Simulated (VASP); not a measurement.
Write the native input for VASP 6.6.1 that does the following.

```yaml
Task: single point
Functional: PBEsol
Potentials_or_basis: VASP PAW PBE potentials, release 64 (Sn_d, Nb_sv)
Cutoff: 590 eV
k_mesh: 4 × 4 × 4
Occupations: fermi-dirac, width 0.05 eV
Spin: no spin polarisation
Dipole_correction: no
Second_try: not_converged
Further_INCAR_settings: ALGO = All; EDIFF = 1e-06; NBANDS = 63
```

The structure of Nb3Sn lies in POSCAR:

```
Nb3Sn
1.0
    5.2821000000      0.0000000000      0.0000000000
    0.0000000000      5.2821000000      0.0000000000
    0.0000000000      0.0000000000      5.4933840000
Sn Nb
2 6
Direct
    0.5000000000      0.5000000000      0.5000000000
    0.0000000000      0.0000000000      0.0000000000
    0.0000000000      0.5000000000      0.2500000000
    0.0000000000      0.5000000000      0.7500000000
    0.5000000000      0.2594550430      0.0000000000
    0.7594550430      0.0000000000      0.5000000000
    0.5000000000      0.7405449570      0.0000000000
    0.2405449570      0.0000000000      0.5000000000
```

One way to write it, as run:

INCAR

```
PREC = Accurate ; ENCUT = 590
EDIFF = 1E-6 ; ISMEAR = -1
SIGMA = 0.05 ; LREAL = False
LASPH = True ; NELM = 300
ALGO = All ; ISIF = 2
LWAVE = False ; LCHARG = False
GGA = PS ; NBANDS = 63
GGA_COMPAT = False ; ISEARCH = 1
KPAR = 4
```

KPOINTS

```
regular mesh
0
Gamma
  4 4 4
```

Potentials or basis: VASP PAW PBE potentials, release 64 (Sn_d, Nb_sv).

The run is started by

```bash
$ cat potpaw_PBE.64/Sn_d/POTCAR potpaw_PBE.64/Nb_sv/POTCAR > POTCAR
$ mpirun -np 4 vasp_std > vasp.out
```

It gave:

```
Pressure               : -8.4 GPa
Band gap on the k mesh : zero (bands 53 and 54 overlap by 1.00 eV)
```

Caveat: the cell stands under tension; the PAW data sets were made with another functional, which shifts forces and pressure a little; spin-orbit coupling is left out, which moves the levels of the heavy elements.

Run time: 6.2 min on 4 MPI ranks on AMD EPYC 7R43 64-Core Processor (Zen 3), with other jobs on the host, peak memory 0.51 GiB a rank.
